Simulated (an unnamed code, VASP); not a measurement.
**One calculation of Mo, two programs**

INCAR

```
PREC     = Accurate       # precision mode
ENCUT    = 520            # plane-wave cutoff, eV
EDIFF    = 1E-6           # SCF threshold, eV
ISMEAR   = 0              # smearing method
SIGMA    = 0.15           # smearing width, eV
LREAL    = F              # projectors in reciprocal space
LASPH    = T              # aspherical terms in the spheres
NELM     = 60             # most SCF steps
ALGO     = Fast           # electronic algorithm
ISIF     = 2              # what is computed and relaxed
LWAVE    = F              # write WAVECAR
LCHARG   = F              # write CHGCAR
GGA      = CA             # functional
NBANDS   = 13             # bands
```

Contents of KPOINTS:

```
regular mesh
0
Gamma
  20 20 20
```

The input POSCAR:

```
Mo
1.0
   -1.4701212877      1.4701212877      1.7268091316
    1.4701212877     -1.4701212877      1.7268091316
    1.4701212877      1.4701212877     -1.7268091316
Mo
1
Direct
    0.0000000000      0.0000000000      0.0000000000
```

Input for the unnamed code:

```yaml
crystal:
  lattice:
    - [-1.4701212877, 1.4701212877, 1.7268091316]
    - [1.4701212877, -1.4701212877, 1.7268091316]
    - [1.4701212877, 1.4701212877, -1.7268091316]
  atoms:
    - { symbol: Mo, position: [0.0, 0.0, 0.0] }
basis:
  ecutwfc: 420
kpoints:
  mp_grid: { grid: [20, 20, 20] }
hamiltonian:
  xc: lda
  pseudopotentials: { kind: paw, paw: { folder: soft_1 } }
scf:
  occupations: { method: gaussian, width: 0.15 }
output:
  forces: true
  stress: true
  eigenvalues: true
```

Change from the starting cell: strain +e along x and -e along y +0.0000, strain +e along z and -e/2 along x and y +0.1100.

Alike in both runs: task single point; functional LDA; k mesh 20 × 20 × 20; occupations gaussian, width 0.15 eV; no spin polarisation.

```csv
,VASP,unnamed code
version,VASP 6.6.1,unnamed code
potentials or method,"VASP PAW LDA potentials, release 64 (Mo_sv), cutoff 520 eV","scalar-relativistic, plane waves, PAW"
valence electrons in the cell,14,14
```

|  | VASP | unnamed code | unnamed code less VASP |
| --- | --- | --- | --- |
| gap on the k mesh at the Fermi level (eV) | none | none | - |
| pressure (GPa) | 6.6 | 5.4 | -1.17 |
| traceless stress, the component that is largest in VASP (GPa) | -22.99 | -23.00 | -0.016 |

LDA's correlation is that of Perdew and Zunger in VASP and of Perdew and Wang (1992) in the unnamed code. A gap of «none» marks a metal or a gap that the smearing closes.

Cost of the runs:

- unnamed code: 10 s of wall time on 1 thread of an Arm Neoverse N1, started by `dft run input.yaml --threads 1 --pin off --max-ram 2048MiB --backend cpu --events-out ev --progress --plain --runs-dir out`.

Each time is that of a single run on a shared host, so it is rough. A time includes anything else that the run computed. The unnamed code was a development build.
